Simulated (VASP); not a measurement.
Here is a VASP 6.6.1 calculation.

INCAR

```
PREC = Accurate
ENCUT = 520
EDIFF = 1E-6
ISMEAR = -1
SIGMA = 0.1
LREAL = False
LASPH = True
NELM = 60
ALGO = Normal
ISIF = 2
LWAVE = False
LCHARG = False
GGA = PE
NBANDS = 34
```

Contents of KPOINTS:

```
Automatic mesh
0
Gamma
  16 16 5
```

POSCAR

```
Mn
1.0
    2.4167980228      0.0000000000      0.0000000000
   -1.2083990114      2.0930084835      0.0000000000
    0.0000000000      0.0000000000      7.7984282755
Mn
4
Direct
    1.0000000000      1.0000000000      0.0000000000
    1.0000000000      1.0000000000      0.5000000000
    0.3333333333      0.6666666667      0.2500000000
    0.6666666667      0.3333333333      0.7500000000
```

Potentials or basis: VASP PAW PBE potentials, release 64 (Mn_pv).

Command:

```sh
$ cat potpaw_PBE.64/Mn_pv/POTCAR > POTCAR
$ mpirun -np 1 vasp_std > vasp.out
```

Question: Estimate the pressure.

Answer: 27.9 GPa.

Question: What does it give for the band gap on the k mesh?

Answer: Zero (bands 26 and 27 overlap by 2.49 eV).

Stress tensor (GPa, compression positive):
```
28.00  0.00  0.00
 0.00 28.00  0.00
 0.00  0.00 27.82
```

Caveat: the cell stands under pressure; the run has no spin polarisation. Spin polarisation is off, so any magnetic state and its effect on volume and gap are missing.

The PBE single point behind this (4 atoms in its input) took 58 s (wall time) on one MPI rank of AMD EPYC 9R45 (Zen 5). The host was shared, so the time is rough.
